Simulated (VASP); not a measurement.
# MgSe (Fm-3m) in VASP: a series of runs, part 2 of 2

VASP 6.6.1. The steps go on from the part before.

### 3 Single point, r2SCAN

Input file POSCAR:

```
MgSe
1.0
    0.0000000000      2.7560047602      2.7560047602
    2.7560047602      0.0000000000      2.7560047602
    2.7560047602      2.7560047602      0.0000000000
Mg Se
1 1
Direct
    0.0000000000      0.0000000000      0.0000000000
    0.5000000000      0.5000000000      0.5000000000
```

Input file INCAR.step1:

```
SYSTEM = MgSe
PREC     = Accurate       ! precision mode
ENCUT    = 660            ! plane-wave cutoff, eV
ISMEAR   = -1             ! smearing method
SIGMA    = 0.1            ! smearing width, eV
LREAL    = .FALSE.        ! projectors in reciprocal space
LASPH    = .TRUE.         ! aspherical terms in the spheres
NELM     = 120            ! most SCF steps
NBANDS   = 11             ! bands
GGA      = PE             ! functional
ALGO     = Normal         ! electronic algorithm
EDIFF    = 1E-5           ! SCF threshold, eV
LWAVE    = .TRUE.         ! write WAVECAR
LCHARG   = .FALSE.        ! write CHGCAR
GGA_COMPAT= .FALSE.
```

Input file INCAR.step2:

```
SYSTEM = MgSe
PREC     = Accurate       ! precision mode
ENCUT    = 660            ! plane-wave cutoff, eV
EDIFF    = 1E-6           ! SCF threshold, eV
ISMEAR   = -1             ! smearing method
SIGMA    = 0.1            ! smearing width, eV
LREAL    = .FALSE.        ! projectors in reciprocal space
LASPH    = .TRUE.         ! aspherical terms in the spheres
NELM     = 120            ! most SCF steps
ALGO     = Normal         ! electronic algorithm
ISIF     = 2              ! what is computed and relaxed
LWAVE    = .FALSE.        ! write WAVECAR
LCHARG   = .FALSE.        ! write CHGCAR
METAGGA  = R2SCAN         ! meta-GGA
LMIXTAU  = .TRUE.       
NBANDS   = 11             ! bands
ISTART   = 1            
GGA_COMPAT= .FALSE.
```

Input file KPOINTS:

```
regular mesh
0
G
  7 7 7
  0 0 0
```

Potentials or basis: VASP PAW PBE potentials, release 64 (Mg, Se).

Run with:

```bash
$ cat potpaw_PBE.64/Mg/POTCAR potpaw_PBE.64/Se/POTCAR > POTCAR
$ cp INCAR.step1 INCAR
$ mpirun -np 1 vasp_std > vasp.out
$ cp INCAR.step2 INCAR
$ mpirun -np 1 vasp_std > vasp.out
```

OUTCAR:

```text
SYSTEM = MgSe
   PREC = Accurate
   ENCUT = 660
   EDIFF = 1E-6
   ISMEAR = -1
   LREAL = .FALSE.
   LASPH = .TRUE.
   NELM = 120
   ISIF = 2
   METAGGA = R2SCAN
   ISTART = 1

 ion  position               nearest neighbor table
   1  0.000  0.000  0.000-   2 2.76   2 2.76   2 2.76   2 2.76   2 2.76   2 2.76
   2  0.500  0.500  0.500-   1 2.76   1 2.76   1 2.76   1 2.76   1 2.76   1 2.76

  LATTYP: Found a face centered cubic cell.
 ALAT       =     5.5120095204

  Lattice vectors:

 A1 = (   0.0000000000,   2.7560047602,   2.7560047602)
 A2 = (   2.7560047602,   0.0000000000,   2.7560047602)
 A3 = (   2.7560047602,   2.7560047602,   0.0000000000)

Analysis of symmetry for initial positions (statically):
=====================================================================
 Subroutine PRICEL returns:
 Original cell was already a primitive cell.

 Routine SETGRP: Setting up the symmetry group for a
 face centered cubic supercell.

 Subroutine GETGRP returns: Found 48 space group operations
 (whereof 48 operations were pure point group operations)
 out of a pool of 48 trial point group operations.

The static configuration has the point symmetry O_h .

Analysis of symmetry for dynamics (positions and initial velocities):
=====================================================================
 Subroutine PRICEL returns:
 Original cell was already a primitive cell.

 Routine SETGRP: Setting up the symmetry group for a
 face centered cubic supercell.

 Subroutine GETGRP returns: Found 48 space group operations
 (whereof 48 operations were pure point group operations)
 out of a pool of 48 trial point group operations.

The dynamic configuration has the point symmetry O_h .

 Subroutine INISYM returns: Found 48 space group operations
 (whereof 48 operations are pure point group operations),
 and found     1 'primitive' translations

[... 114 lines left out ...]
   METAGGA = R2SCAN    functional components
   LHFCALC =     F    Hartree Fock is set to
   AEXX    =    0.0000 exact exchange contribution
   IVDW    =     0    specifies the selected vdW correction
   LEPSILON=     F    determine dielectric tensor
   LRPA    =     F    only Hartree local field effects (RPA)
 non-spin polarized calculation
  energy-cutoff  :      660.00
  volume of cell :       41.87
 maximum number of plane-waves:      1639
 NGX is ok and might be reduce to    36

 number of electron       8.0000000 magnetization

 Free energy of the ion-electron system (eV)
  ---------------------------------------------------
  ext. energy  EPLUGINS =         0.00000000
  ---------------------------------------------------
  free energy    TOTEN  =       -21.37509349 eV

  energy without entropy =      -21.37509317  energy(sigma->0) =      -21.37509333

 E-fermi :   4.0312     XC(G=0):  -9.7120

 val. band max:        2.6930033833   @ k =   0.0000   0.0000   0.0000
 cond. band min:       5.3040553126   @ k =   0.4286   0.4286   0.0000
 fundamental gap:      2.6110519293
 Fermi energy:         4.0311674265

 k-point     1 :       0.0000    0.0000    0.0000
  band No.  band energies     occupation
      1     -10.5076      2.00000
      2       2.6930      2.00000
      3       2.6930      2.00000
      4       2.6930      2.00000
      5       5.9508      0.00000
      6      10.7296      0.00000
      7      10.7296      0.00000
      8      10.7296      0.00000
      9      13.1995      0.00000
     10      13.1995      0.00000
     11      14.6202      0.00000
[... 253 lines left out ...]
 k-point    20 :      -0.2857    0.4286    0.1429
  band No.  band energies     occupation
      1      -9.1112      2.00000
      2      -0.6716      2.00000
      3      -0.6337      2.00000
      4       0.8001      2.00000
      5       7.3736      0.00000
      6      10.0268      0.00000
      7      11.0794      0.00000
      8      11.7470      0.00000
      9      15.1777      0.00000
     10      16.3072      0.00000
     11      19.2662      0.00000

------------------------ aborting loop because EDIFF is reached ----------------------------------------

  FORCE on cell =-STRESS in cart. coord.  units (eV):
  Direction    XX          YY          ZZ          XY          YZ          ZX
  --------------------------------------------------------------------------------------
  -------------------------------------------------------------------------------------
  Total       -0.4324226     -0.4324226     -0.4324226      0.0000000      0.0000000      0.0000000
  in kB      -16.5481373    -16.5481373    -16.5481373      0.0000000      0.0000000      0.0000000
  external PRESSURE =     -16.5481373 kB  Pullay stress =       0.0000000 kB

 VOLUME and BASIS-vectors are now :
 -----------------------------------------------------------------------------
  energy-cutoff  :      660.00
  volume of cell :       41.87
      direct lattice vectors                 reciprocal lattice vectors
     0.000000000  2.756004760  2.756004760    -0.181422038  0.181422038  0.181422038
     2.756004760  0.000000000  2.756004760     0.181422038 -0.181422038  0.181422038
     2.756004760  2.756004760  0.000000000     0.181422038  0.181422038 -0.181422038

 POSITION                                       TOTAL-FORCE (eV/Angst)
 -----------------------------------------------------------------------------------
      0.00000      0.00000      0.00000        -0.000000      0.000000      0.000000
      2.75600      2.75600      2.75600         0.000000     -0.000000     -0.000000
 -----------------------------------------------------------------------------------
    total drift:                                0.000000      0.000000      0.000000

  FREE ENERGIE OF THE ION-ELECTRON SYSTEM (eV)
  ---------------------------------------------------
  free  energy   TOTEN  =       -21.3750934949 eV

  energy  without entropy=      -21.3750931745  energy(sigma->0) =      -21.37509333
```

OUTCAR.step1:

```text
SYSTEM = MgSe
   PREC = Accurate
   ENCUT = 660
   ISMEAR = -1
   LREAL = .FALSE.
   LASPH = .TRUE.
[... 494 lines left out ...]
      0.00000      0.00000      0.00000         0.000000      0.000000      0.000000
      2.75600      2.75600      2.75600        -0.000000     -0.000000     -0.000000
 -----------------------------------------------------------------------------------
    total drift:                                0.000000      0.000000      0.000000

  FREE ENERGIE OF THE ION-ELECTRON SYSTEM (eV)
  ---------------------------------------------------
  free  energy   TOTEN  =        -7.4893238673 eV

  energy  without entropy=       -7.4893169730  energy(sigma->0) =       -7.48932042
```

Run time: 68 s. Hardware: 1 thread of Intel Xeon Platinum 8259CL at 2.50GHz (Skylake/Cascade Lake), shared host; peak memory 0.22 GiB.

What came out:

```
Free energy            : -21.3751 eV
Pressure               : -1.7 GPa
Band gap on the k mesh : 2.61 eV (least direct gap 3.26 eV)
```

Levels at points of the mesh, in eV from the valence-band top:
| k point | band 2 | band 3 | band 4 | band 5 | band 6 | band 7 |
| --- | --- | --- | --- | --- | --- | --- |
| (0.00, 0.00, 0.00) | 0.00 | 0.00 | 0.00 | 3.26 | 8.04 | 8.04 |

Caveat: the PAW data sets were made with another functional, which shifts forces and pressure a little; an odd mesh through Γ misses points on the zone boundary, where band edges can lie. r2SCAN opens gaps a little over a GGA but as a rule still falls short of measured ones.
